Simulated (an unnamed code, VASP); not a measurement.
In27SbAs26: VASP beside the unnamed code

```
In Sb As
1.0
     0.00000    9.05400    9.05400
     9.05400    0.00000    9.05400
     9.05400    9.05400    0.00000
In Sb As
27 1 26
Direct
  0.99596 0.99596 0.99596
  0.99596 0.99596 0.34545
  0.99992 0.99992 0.66674
  0.99596 0.34545 0.99596
  0.99947 0.33362 0.33362
  0.99947 0.33362 0.66663
  0.99992 0.66674 0.99992
  0.99947 0.66663 0.33362
  0.99992 0.66674 0.66674
  0.34545 0.99596 0.99596
  0.33362 0.99947 0.33362
  0.33362 0.99947 0.66663
  0.33362 0.33362 0.99947
  0.33333 0.33333 0.33333
  0.33362 0.33362 0.66663
  0.33362 0.66663 0.99947
  0.33362 0.66663 0.33362
  0.33293 0.66680 0.66680
  0.66674 0.99992 0.99992
  0.66663 0.99947 0.33362
  0.66674 0.99992 0.66674
  0.66663 0.33362 0.99947
  0.66663 0.33362 0.33362
  0.66680 0.33293 0.66680
  0.66674 0.66674 0.99992
  0.66680 0.66680 0.33293
  0.66680 0.66680 0.66680
  0.08333 0.08333 0.08333
  0.08380 0.08380 0.41812
  0.08380 0.08380 0.74760
  0.08380 0.41812 0.08380
  0.08336 0.41666 0.41666
  0.08380 0.41812 0.74760
  0.08380 0.74760 0.08380
  0.08380 0.74760 0.41812
  0.08305 0.75009 0.75009
  0.41812 0.08380 0.08380
  0.41666 0.08336 0.41666
  0.41812 0.08380 0.74760
  0.41666 0.41666 0.08336
  0.41666 0.41666 0.41666
  0.41687 0.41687 0.74979
  0.41812 0.74760 0.08380
  0.41687 0.74979 0.41687
  0.41687 0.74979 0.74979
  0.74760 0.08380 0.08380
  0.74760 0.08380 0.41812
  0.75009 0.08305 0.75009
  0.74760 0.41812 0.08380
  0.74979 0.41687 0.41687
  0.74979 0.41687 0.74979
  0.75009 0.75009 0.08305
  0.74979 0.74979 0.41687
  0.75009 0.75009 0.75009
```

Alike in both runs: functional PBE; k mesh 2 × 2 × 2; occupations fermi-dirac, width 0.01 eV; no spin polarisation.

The unnamed code relaxed the structure, and its values are those at the end. VASP's run is a single point on that final structure, the one shown.

|  | VASP | unnamed code |
| --- | --- | --- |
| version | VASP 6.6.1 | unnamed code |
| potentials or method | VASP PAW PBE potentials, release 64 (In_d, Sb, As) | plane-wave PAW, scalar-relativistic |
| plane-wave cutoff (eV) | 520 | 420 |
| valence electrons in the cell | 486 | 756 |

The unnamed code gave:

```
pressure (GPa)                     : 4.9
rms of the force components (eV/Å) : 0.001
```

Problem. Estimate VASP's values.

Solution. Pressure (GPa): 5.0; rms of the force components (eV/Å): 0.005.

VASP's potentials hold 486 valence electrons a cell and the unnamed code's 756, so a difference there can come from the potentials and not from the codes. The unnamed code's warnings: stress scf threshold loose.

Spin-orbit coupling is off throughout.

Time and hardware:

- unnamed code: 139 s of wall time on 4 threads of an AMD EPYC 9R14 (Zen 4), started by `dft run input.yaml --threads 4 --pin off --max-ram 10240MiB --backend cpu --events-out ev --progress --plain --runs-dir out`.

Each time is that of a single run on a host shared with other jobs, which can slow it. The unnamed code's time covers its whole relaxation, of 4 steps. The unnamed code was a development build.
